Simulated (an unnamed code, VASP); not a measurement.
# NbH2: VASP beside the unnamed code

```
Nb H
1.0
     3.09170   -0.07104    0.13403
     0.87731    3.21273    0.06393
     0.07502   -0.08715    2.53207
Nb H
1 2
Direct
  0.81509 0.56256 0.85062
  0.08168 0.90746 0.33224
  0.23004 0.99040 0.92503
```

Alike in both runs: task single point; functional PBE; k mesh 7 × 7 × 9; occupations fermi-dirac, width 0.05 eV; no spin polarisation.

|  | VASP | unnamed code |
| --- | --- | --- |
| version | VASP 6.6.1 | unnamed code |
| potentials or method | VASP PAW PBE potentials, release 64 (Nb_sv, H) | PAW, plane waves, scalar-relativistic |
| plane-wave cutoff (eV) | 400 | 420 |
| valence electrons in the cell | 15 | 15 |

```tsv
	VASP	unnamed code	unnamed code less VASP
rms of the force components (eV/Å)	0.393	0.397	+0.0045
```

Atom by atom the forces differ by 0.006 eV/Å (rms over components). With one functional, cell and mesh, what is left measures potentials, basis and numerics.

Time and hardware:

|  | VASP | unnamed code |
| --- | --- | --- |
| wall time | not given | 3.5 s |
| run on | 1 core | 2 threads |
| processor | Intel Xeon 8481C | Arm Neoverse V1 |
| launch command | `mpirun -np 1 vasp_std > vasp.out` | `dft run input.yaml --threads 2 --pin off --max-ram 5120MiB --backend cpu --events-out ev --progress --plain --runs-dir out` |

Each time is that of a single run on a shared host, so it is rough. A time includes anything else that the run computed. The unnamed code was a development build. These times show the scale of the cost.
